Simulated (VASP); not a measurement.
A run of VASP 6.6.1 is set up as follows.

INCAR

```
PREC = Accurate ; ENCUT = 520
EDIFF = 1E-6 ; ISMEAR = -1
SIGMA = 0.1 ; LREAL = False
LASPH = True ; NELM = 60
ALGO = Fast ; ISIF = 2
LWAVE = False ; LCHARG = True
GGA = PS ; LELF = True
LVHAR = True ; NBANDS = 9
```

Contents of KPOINTS:

```
Automatic mesh
0
Gamma
  24 24 14
```

POSCAR

```
Be
1.0
    1.9668242815      0.0000000000      0.0000000000
   -0.9834121407      1.7033197925      0.0000000000
    0.0000000000      0.0000000000      3.1449118879
Be
2
Direct
    0.3333333333      0.6666666667      0.2500000000
    0.6666666667      0.3333333333      0.7500000000
```

Potentials or basis: VASP PAW PBE potentials, release 64 (Be).

Launch:

```bash
$ cat potpaw_PBE.64/Be/POTCAR > POTCAR
$ mpirun -np 1 vasp_std > vasp.out
```

**Question.** What does it give for the pressure?

**Answer.** 95.7 GPa.

**Question.** Estimate the band gap on the k mesh.

**Answer.** Zero (bands 2 and 3 overlap by 2.58 eV).

Stress tensor (GPa, compression positive):
```
95.68  0.00  0.00
 0.00 95.68  0.00
 0.00  0.00 95.79
```

Caveat: the cell stands under pressure; the PAW data sets were made with another functional, which shifts forces and pressure a little.

Cost: the PBEsol single point behind this (2 atoms in its input) took 20 s (wall time) on one MPI rank of Intel Xeon 8481C. The host was shared, so the time is rough.
